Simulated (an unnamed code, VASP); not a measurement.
## One calculation of B, two programs

```
B
1.0
     5.06432    0.00000    0.00000
     2.67647    4.29929    0.00000
     2.67647    1.48653    4.03412
B
12
Direct
  0.00975 0.65461 0.00975
  0.00975 0.00975 0.65461
  0.65461 0.00975 0.00975
  0.99025 0.34539 0.99025
  0.34539 0.99025 0.99025
  0.99025 0.99025 0.34539
  0.22002 0.63235 0.22002
  0.22002 0.22002 0.63235
  0.63235 0.22002 0.22002
  0.77998 0.36765 0.77998
  0.36765 0.77998 0.77998
  0.77998 0.77998 0.36765
```

Alike in both runs: functional r2SCAN; k mesh 8 × 8 × 8; occupations methfessel-paxton of order 1, width 0.1 eV; no spin polarisation.

The unnamed code relaxed the structure, and its values are those at the end. VASP's run is a single point on that final structure, the one shown.

|  | VASP | unnamed code |
| --- | --- | --- |
| version | VASP 6.6.1 | unnamed code |
| potentials or method | VASP PAW PBE potentials, release 64 (B), cutoff 550 eV | plane waves, PAW |
| valence electrons in the cell | 36 | 36 |

```tsv
	VASP	unnamed code	unnamed code less VASP
gap on the k mesh at the Fermi level (eV)	1.66	1.66	-0.001
rms of the force components (eV/Å)	0.012	0.003	-0.0090
```

VASP's potentials were made for PBE, not for r2SCAN.
